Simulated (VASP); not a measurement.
# SiO2 (P3_221) in VASP: relaxation of the atoms with LDA

Aim: the relaxation of the atoms of SiO2 with LDA.

Everything below comes from runs of VASP 6.6.1. Logs are shortened: lines on timing, memory, paths and dates and some standing lists are left out, and cuts for length are marked.

## 1. The cell of the first run

It takes space group P3_221 (No. 154, trigonal). The conventional cell has a = 4.898 Å, b = 4.898 Å, c = 5.387 Å, α = 90.00°, β = 90.00°, γ = 120.00°. Si (site symmetry 2) has 4 O at 1.60 to 1.61 Å within 2.1 Å. Within 2.1 Å of O (site symmetry 1) lie 2 Si at 1.60 to 1.61 Å.

## 2. Relaxation of the atoms, LDA

INCAR

```
SYSTEM = SiO2
ALGO = Normal
EDIFF = 1E-7
EDIFFG = -0.002
ENCUT = 520
GGA_COMPAT = .FALSE.
IBRION = 2
ISIF = 2
ISMEAR = 0
LASPH = .TRUE.
LCHARG = .FALSE.
LREAL = .FALSE.
LWAVE = .FALSE.
NELM = 120
NELMIN = 4
NSW = 100
PREC = Accurate
SIGMA = 0.01
```

KPOINTS

```
k-points
0
G
  5 5 4
  0 0 0
```

POSCAR

```
SiO2
1.0
    4.8983500000      0.0000000000      0.0000000000
   -2.4491750000      4.2420955000      0.0000000000
    0.0000000000      0.0000000000      5.3870200000
Si O
3 6
Direct
    0.4697300000      0.0000000000      0.6666666667
    0.0000000000      0.4697300000      0.3333333333
    0.5302700000      0.5302700000      0.0000000000
    0.4135400000      0.2675800000      0.7855800000
    0.7324200000      0.1459600000      0.4522466667
    0.8540400000      0.5864600000      0.1189133333
    0.2675800000      0.4135400000      0.2144200000
    0.1459600000      0.7324200000      0.5477533333
    0.5864600000      0.8540400000      0.8810866667
```

Potentials or basis: VASP PAW LDA potentials, release 64 (Si, O).

On the command line:

```console
$ cat potpaw_LDA.64/Si/POTCAR potpaw_LDA.64/O/POTCAR > POTCAR
$ mpirun -np 1 vasp_std > vasp.out
```

OUTCAR:

```text
SYSTEM = SiO2
   EDIFF = 1E-7
   EDIFFG = -0.002
   ENCUT = 520
   IBRION = 2
   ISIF = 2
   ISMEAR = 0
   LASPH = .TRUE.
   LREAL = .FALSE.
   NELM = 120
   NELMIN = 4
   NSW = 100
   PREC = Accurate

 ion  position               nearest neighbor table
   1  0.470  0.000  0.667-   4 1.60   8 1.60   9 1.61   5 1.61   3 3.05   2 3.05   3 3.05   2 3.05

   2  0.000  0.470  0.333-   5 1.60   7 1.60   8 1.61   6 1.61   1 3.05   1 3.05   3 3.05   3 3.05

   3  0.530  0.530  0.000-   9 1.60   6 1.60   4 1.61   7 1.61   1 3.05   1 3.05   2 3.05   2 3.05

   4  0.414  0.268  0.786-   1 1.60   3 1.61
   5  0.732  0.146  0.452-   2 1.60   1 1.61
   6  0.854  0.586  0.119-   3 1.60   2 1.61
   7  0.268  0.414  0.214-   2 1.60   3 1.61
   8  0.146  0.732  0.548-   1 1.60   2 1.61
   9  0.586  0.854  0.881-   3 1.60   1 1.61

  LATTYP: Found a hexagonal cell.
 ALAT       =     4.8983500000
 C/A-ratio  =     1.0997621648

  Lattice vectors:

 A1 = (   4.8983500000,   0.0000000000,   0.0000000000)
 A2 = (  -2.4491750000,   4.2420955000,   0.0000000000)
 A3 = (   0.0000000000,   0.0000000000,   5.3870200000)

Analysis of symmetry for initial positions (statically):
=====================================================================
 Subroutine PRICEL returns:
 Original cell was already a primitive cell.

 Routine SETGRP: Setting up the symmetry group for a
 hexagonal supercell.

 Subroutine GETGRP returns: Found  6 space group operations
 (whereof  2 operations were pure point group operations)
 out of a pool of 24 trial point group operations.

The static configuration has the point symmetry C_2 .
 The point group associated with its full space group is D_3 .

Analysis of symmetry for dynamics (positions and initial velocities):
=====================================================================
 Subroutine PRICEL returns:
 Original cell was already a primitive cell.

 Routine SETGRP: Setting up the symmetry group for a
 hexagonal supercell.

 Subroutine GETGRP returns: Found  6 space group operations
 (whereof  2 operations were pure point group operations)
 out of a pool of 24 trial point group operations.

The dynamic configuration has the point symmetry C_2 .
 The point group associated with its full space group is D_3 .

 Subroutine INISYM returns: Found  6 space group operations
 (whereof  2 operations are pure point group operations),
 and found     1 'primitive' translations

----------------------------------------------------------------------------------------
[... 102 lines left out ...]
   NSW    =    100    number of steps for IOM
   IBRION =      2    ionic relax: 0-MD 1-quasi-New 2-CG
   NFREE  =      1    steps in history (QN), initial steepest desc. (CG)
   ISIF   =      2    stress and relaxation
   ISYM   =      2    0-nonsym 1-usesym 2-fastsym
   POTIM  = 0.5000    time-step for ionic-motion
   TEBEG  =    0.0;   TEEND  =   0.0 temperature during run
   PSTRESS=    0.0 pullay stress
   NELECT =      48.0000    total number of electrons
   NUPDOWN=      -1.0000    fix difference up-down
   EMIN   =  10.00;   EMAX   =-10.00  energy-range for DOS
   EFERMI =   0.00;   METHOD = LEGACY
   ISMEAR =     0;   SIGMA  =   0.01  broadening in eV -4-tet -1-fermi 0-gaus
   EFERMI_NEDOS =   21; number of points for ismear=-14 and -15
   IALGO  =     38    algorithm
   IMIX   =      4    mixing-type and parameters
     AMIX     =   0.40;   BMIX     =  1.00
     AMIX_MAG =   1.60;   BMIX_MAG =  1.00
  volume/ion in A,a.u.               =      12.44        83.93
  Fermi-wavevector in a.u.,A,eV,Ry     =   1.234513  2.332891 20.735579  1.524022
  Thomas-Fermi vector in A             =   2.369200
   LORBIT       =      0    0 simple, 1 ext, 2 COOP (PROOUT), +10 PAW based schemes
   GGA     = CA    functional components
   LHFCALC =     F    Hartree Fock is set to
   AEXX    =    0.0000 exact exchange contribution
   IVDW    =     0    specifies the selected vdW correction
   LEPSILON=     F    determine dielectric tensor
   LRPA    =     F    only Hartree local field effects (RPA)
 conjugate gradient relaxation of ions
 non-spin polarized calculation
 Gauss-broadening in eV      SIGMA  =   0.01
  energy-cutoff  :      520.00
  volume of cell :      111.94
 maximum number of plane-waves:      3028
   NGX = 19   NGY = 19   NGZ = 21

--------------------------------------- Ionic step        1  -------------------------------------------

 number of electron      47.9999990 magnetization

 Free energy of the ion-electron system (eV)
  ---------------------------------------------------
  ext. energy  EPLUGINS =         0.00000000
  ---------------------------------------------------
  free energy    TOTEN  =       -77.89433785 eV

  energy without entropy =      -77.89433785  energy(sigma->0) =      -77.89433785

------------------------ aborting loop because EDIFF is reached ----------------------------------------

  FORCE on cell =-STRESS in cart. coord.  units (eV):
  Direction    XX          YY          ZZ          XY          YZ          ZX
  --------------------------------------------------------------------------------------
  -------------------------------------------------------------------------------------
  Total        1.6141435      1.6141435      1.5872968      0.0000000      0.0000000      0.0000000
  in kB       23.1032926     23.1032922     22.7190357      0.0000000      0.0000000      0.0000000
  external PRESSURE =      22.9752068 kB  Pullay stress =       0.0000000 kB
[... 110 lines left out ...]
  FREE ENERGIE OF THE ION-ELECTRON SYSTEM (eV)
  ---------------------------------------------------
  free  energy   TOTEN  =       -77.9016337975 eV

  energy  without entropy=      -77.9016337975  energy(sigma->0) =      -77.90163380

[... ionic steps 4 to 16 ...]

--------------------------------------- Ionic step       17  -------------------------------------------

 number of electron      47.9999997 magnetization

------------------------ aborting loop because EDIFF is reached ----------------------------------------
[... 81 lines left out ...]
--------------------------------------- Ionic step       19  -------------------------------------------

 number of electron      47.9999997 magnetization

 Free energy of the ion-electron system (eV)
  ---------------------------------------------------
  ext. energy  EPLUGINS =         0.00000000
  ---------------------------------------------------
  free energy    TOTEN  =       -77.90919601 eV

  energy without entropy =      -77.90919601  energy(sigma->0) =      -77.90919601

 E-fermi :   0.9716     XC(G=0):  -9.8687

 val. band max:        0.9246998912   @ k =   0.4000   0.2000   0.0000
 cond. band min:       6.7002846502   @ k =   0.0000   0.0000   0.0000
 fundamental gap:      5.7755847591
 Fermi energy:         0.9715510565

 k-point     1 :       0.0000    0.0000    0.0000
  band No.  band energies     occupation
      1     -18.2634      2.00000
      2     -16.6712      2.00000
      3     -16.6712      2.00000
      4     -15.9925      2.00000
      5     -15.9678      2.00000
      6     -15.9678      2.00000
[... 569 lines left out ...]
  FREE ENERGIE OF THE ION-ELECTRON SYSTEM (eV)
  ---------------------------------------------------
  free  energy   TOTEN  =       -77.9091960078 eV

  energy  without entropy=      -77.9091960078  energy(sigma->0) =      -77.90919601

 reached required accuracy - stopping structural energy minimisation
```

CONTCAR:

```text
SiO2
   1.00000000000000
     4.8983499999999998    0.0000000000000000    0.0000000000000000
    -2.4491749999999999    4.2420954999999996    0.0000000000000000
     0.0000000000000000    0.0000000000000000    5.3870199999999997
  Si              O
     3     6
Direct
     0.4667323161611022    0.0000000000000000    0.6666666667000030
     0.0000000000000000    0.4667323161611022    0.3333333332999970
     0.5332676838388977    0.5332676838388977    0.0000000000000000
     0.4125374936367553    0.2725306467915059    0.7818245646997242
     0.7274693532084942    0.1400068468452565    0.4484912313997201
     0.8599931531547437    0.5874625063632445    0.1151578979997212
     0.2725306467915059    0.4125374936367553    0.2181754353002758
     0.1400068468452565    0.7274693532084942    0.5515087686002800
     0.5874625063632445    0.8599931531547437    0.8848421020002788

  0.00000000E+00  0.00000000E+00  0.00000000E+00
  0.00000000E+00  0.00000000E+00  0.00000000E+00
  0.00000000E+00  0.00000000E+00  0.00000000E+00
  0.00000000E+00  0.00000000E+00  0.00000000E+00
  0.00000000E+00  0.00000000E+00  0.00000000E+00
  0.00000000E+00  0.00000000E+00  0.00000000E+00
  0.00000000E+00  0.00000000E+00  0.00000000E+00
  0.00000000E+00  0.00000000E+00  0.00000000E+00
  0.00000000E+00  0.00000000E+00  0.00000000E+00
```

Wall time 6.2 min (1 thread of Intel Xeon Platinum 8175M at 2.50GHz (Skylake/Cascade Lake), shared host); peak memory 0.19 GiB.

Results:

```yaml
Free_energy: -77.9092 eV
Energy_gained_by_relaxing: 1.7 meV/atom
Ionic_steps: 19
Pressure_after_relaxing: -0.4 GPa
Band_gap_on_the_k_mesh: 5.78 eV (least direct gap 6.07 eV)
```

Step by step:
```
step  energy change (eV)  largest force (eV/Å)  pressure (GPa)
   1              0.0000                0.1775            2.30
   2             -0.0063                0.1421            1.46
   3             -0.0073                0.2314            0.97
   4             -0.0098                0.0982            0.56
   5             -0.0101                0.0719            0.39
   6             -0.0106                0.0683            0.36
   7             -0.0119                0.0577            0.26
   8             -0.0136                0.0388            0.07
   9             -0.0139                0.0755           -0.33
  10             -0.0143                0.0479           -0.15
  11             -0.0145                0.0654           -0.28
  12             -0.0146                0.0529           -0.25
  13             -0.0147                0.0310           -0.32
  14             -0.0149                0.0041           -0.42
  15             -0.0149                0.0041           -0.42
  16             -0.0149                0.0031           -0.41
  17             -0.0149                0.0035           -0.40
  18             -0.0149                0.0021           -0.39
  19             -0.0149                0.0015           -0.39
```

Final structure:
```xyz
9
Lattice="4.8983 0.0000 0.0000 -2.4492 4.2421 0.0000 0.0000 0.0000 5.3870" Properties=species:S:1:pos:R:3 pbc="T T T"
Si    2.2862    0.0000    3.5913
Si   -1.1431    1.9799    1.7957
Si    1.3061    2.2622    0.0000
O     1.3533    1.1561    4.2117
O     3.2205    0.5939    2.4160
O     2.7737    2.4921    0.6204
O     0.3246    1.7500    1.1753
O    -1.0959    3.0860    2.9710
O     0.7713    3.6482    4.7667
```

Caveat: an odd mesh through Γ misses points on the zone boundary, where band edges can lie. LDA gaps usually lie below the measured ones, often by a third to a half.
